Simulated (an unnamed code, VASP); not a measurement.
# Two plane-wave programs on BN

The input INCAR:

```
PREC = Accurate
ENCUT = 600
EDIFF = 1E-6
ISMEAR = 0
SIGMA = 0.05
LREAL = F
LASPH = T
NELM = 120
ALGO = Normal
ISIF = 2
LWAVE = F
LCHARG = T
GGA = CA
LELF = T
LVHAR = T
NBANDS = 11
GGA_COMPAT = F
```

Contents of KPOINTS:

```
Automatic mesh
0
Gamma
  12 12 12
```

File POSCAR:

```
BN
1.0
    0.0000000000      1.7856699319      1.7856699319
    1.7856699319      0.0000000000      1.7856699319
    1.6504351957      1.6504351957      0.1352347362
B N
1 1
Direct
    0.0000000000      0.0000000000      0.0000000000
    0.7500000000      0.7500000000      0.7500000000
```

Input for the unnamed code:

```yaml
crystal:
  lattice:
    - [0.0, 1.7856699319, 1.7856699319]
    - [1.7856699319, 0.0, 1.7856699319]
    - [1.6504351957, 1.6504351957, 0.1352347362]
  atoms:
    - { symbol: B, position: [0.0, 0.0, 0.0] }
    - { symbol: "N", position: [0.75, 0.75, 0.75] }
basis:
  ecutwfc: 520.0
kpoints:
  mp_grid: { grid: [12, 12, 12] }
hamiltonian:
  xc: lda
  pseudopotentials: { kind: paw, paw: { folder: soft_1 } }
scf:
  occupations: { method: gaussian, width: 0.05 }
output:
  forces: true
  stress: true
  eigenvalues: true
```

Alike in both runs: task single point; functional LDA; k mesh 12 × 12 × 12; occupations gaussian, width 0.05 eV; no spin polarisation.

|  | VASP | unnamed code |
| --- | --- | --- |
| version | VASP 6.6.1 | unnamed code |
| potentials or method | VASP PAW LDA potentials, release 64 (B, N) | scalar-relativistic, plane waves, PAW |
| plane-wave cutoff (eV) | 600 | 520 |
| valence electrons in the cell | 8 | 8 |

|  | VASP | unnamed code | unnamed code less VASP |
| --- | --- | --- | --- |
| gap on the k mesh at the Fermi level (eV) | 4.05 | 4.06 | +0.017 |
| least direct gap on the mesh (eV) | 8.18 | 8.19 | +0.010 |
| rms of the force components (eV/Å) | 1.422 | 1.412 | -0.0100 |

The unnamed code warns that its potentials were made for another functional, while VASP's fit it. LDA's correlation is that of Perdew and Zunger in VASP and of Perdew and Wang (1992) in the unnamed code. Atom by atom the forces differ by 0.010 eV/Å (rms over components).

How long it took:

- unnamed code: 4.7 s of wall time on 1 thread of an Arm Neoverse N1, started by `dft run input.yaml --threads 1 --pin off --max-ram 2048MiB --backend cpu --events-out ev --progress --plain --runs-dir out`.

Each time is that of a single run on a host shared with other jobs, which can slow it. A run may also have computed things that aren't shown. The unnamed code was a development build. These times show the scale of the cost.
